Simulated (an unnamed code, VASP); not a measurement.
# One calculation of BeZn2Se3, two programs

```
Be Zn Se
1.0
    -1.95259    1.95259    8.40138
     1.95259   -1.95259    8.40138
     1.95259    1.95259   -8.40138
Be Zn Se
1 2 3
Direct
  0.00000 0.00000 0.00000
  0.66139 0.66139 0.00000
  0.33861 0.33861 0.00000
  0.42806 0.92806 0.50000
  0.07194 0.57194 0.50000
  0.75000 0.25000 0.50000
```

Alike in both runs: functional PBE; k mesh 6 × 6 × 6; occupations gaussian, width 0.1 eV; no spin polarisation.

The unnamed code relaxed the structure, and its values are those at the end. VASP's run is a single point on that final structure, the one shown.

|  | VASP | unnamed code |
| --- | --- | --- |
| version | VASP 6.6.1 | unnamed code |
| potentials or method | VASP PAW PBE potentials, release 64 (Be, Zn, Se) | scalar-relativistic, plane waves, PAW |
| plane-wave cutoff (eV) | 520 | 420 |
| valence electrons in the cell | 44 | 74 |

The unnamed code gave:

```
gap on the k mesh at the Fermi level (eV) : 1.83
least direct gap on the mesh (eV)         : 1.83
pressure (GPa)                            : 0.0
rms of the force components (eV/Å)        : 0.002
```

Q: What did VASP give for the same quantities?

A: gap on the k mesh at the Fermi level (eV): 1.83; least direct gap on the mesh (eV): 1.83; pressure (GPa): 0.2; rms of the force components (eV/Å): 0.006.

VASP's potentials hold 44 valence electrons a cell and the unnamed code's 74, so a difference there can come from the potentials and not from the codes.

Cost of the runs:

- unnamed code: 164 s of wall time on 1 thread of an Intel Xeon at 2.5 GHz (Skylake/Cascade Lake), started by `dft run input.yaml --threads 1 --pin off --max-ram 2560MiB --backend cpu --events-out ev --progress --plain --runs-dir out`.

Each time is that of a single run on a host shared with other jobs, which can slow it. The unnamed code's time covers its whole relaxation, of 5 steps. The unnamed code was a development build. These times show the scale of the cost.
